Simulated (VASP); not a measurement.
## Se: single point with LDA

Crystal: Se.

```
Se
1.0
     4.29631    0.00000    0.00000
    -2.14815    3.72071    0.00000
     0.00000    0.00000    4.88256
Se
3
Direct
  0.21700 0.00000 0.16667
  0.00000 0.21700 0.83333
  0.78300 0.78300 0.50000
```

| Item | Value |
| --- | --- |
| Program | VASP 6.6.1 |
| Task | single point |
| Functional | LDA |
| Potentials or basis | VASP PAW LDA potentials, release 64 (Se) |
| Cutoff | 520 eV |
| k mesh | 8 × 8 × 6 |
| Occupations | fermi-dirac, width 0.03 eV |
| Spin | no spin polarisation |
| Dipole correction | no |
| Further INCAR settings | ALGO = Normal; EDIFF = 1e-07; NBANDS = 16 |

| Property | Result |
| --- | --- |
| Pressure | 4.5 GPa |
| Largest force | 1.504 eV/Å |
| Band gap on the k mesh | 1.05 eV (least direct gap 1.12 eV) |

Forces in eV/Å, atoms in the order of the input:
```
Se   1.504  0.000  0.000
Se  -0.752  1.302  0.000
Se  -0.752 -1.302  0.000
```

Stress tensor (GPa, compression positive):
```
3.09 0.00 0.00
0.00 3.09 0.00
0.00 0.00 7.28
```

Levels at points of the mesh, in eV from the valence-band top:
```csv
k point,band 6,band 7,band 8,band 9,band 10,band 11,band 12,band 13
"(0.00, 0.00, 0.00)",-4.04,-2.37,-2.37,-0.46,2.01,2.01,2.36,5.81
"(0.50, 0.00, 0.00)",-3.68,-3.16,-2.09,-1.15,1.99,2.56,4.46,5.07
"(0.00, 0.00, 0.50)",-3.65,-1.74,-1.74,-1.32,1.19,1.26,1.26,5.87
"(0.50, 0.00, 0.50)",-4.59,-2.07,-1.58,0.00,1.52,2.75,3.19,6.02
```

It took 29 s on 1 thread of Intel Xeon 8481C (shared host), peak memory 0.18 GiB.

Caveat: the cell stands under pressure; forces of over 1 eV/Å act on the atoms, so gaps and moduli don't describe the material at rest. A k mesh can miss the band edges.
